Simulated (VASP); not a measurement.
## Re: single point with r2SCAN

Crystal: Re.

```
Re
1.0
     0.00000    1.92706    1.92706
     1.92706    0.00000    1.92706
     1.92706    1.92706    0.00000
Re
1
Direct
  0.00000 0.00000 0.00000
```

This isn't the form of Re at room conditions, which is hcp.

```json
{"Program": "VASP 6.6.1", "Task": "single point", "Functional": "r2SCAN", "Potentials or basis": "VASP PAW PBE potentials, release 64 (Re)", "Cutoff": "520 eV", "k mesh": "18 × 18 × 18", "Occupations": "gaussian, width 0.1 eV", "Spin": "no spin polarisation", "Dipole correction": "no", "Further INCAR settings": "ALGO = Normal; EDIFF = 1e-06; NBANDS = 10"}
```

```yaml
Pressure: 12.8 GPa
Band_gap_on_the_k_mesh: zero (an odd number of electrons rules out a gap without spin polarisation)
```

Levels at points of the mesh, in eV from the Fermi level:
```csv
k point,band 1,band 2,band 3,band 4,band 5,band 6,band 7,band 8,band 9
"(0.00, 0.00, 0.00)",-10.84,-2.11,-2.11,-2.11,1.44,1.44,14.53,20.81,20.81
"(0.50, 0.00, 0.00)",-7.44,-2.28,-2.28,0.16,4.13,4.13,10.91,14.04,21.49
"(0.50, 0.50, 0.00)",-7.39,-6.53,2.97,4.14,4.89,4.89,13.15,13.15,14.33
```

Run time: 92 s on 1 thread of Oxide Virtual Turin-like Processor (shared host), peak memory 0.12 GiB.

Caveat: the cell stands under pressure; the PAW data sets were made with another functional, which shifts forces and pressure a little; spin-orbit coupling is left out, which moves the levels of the heavy elements.
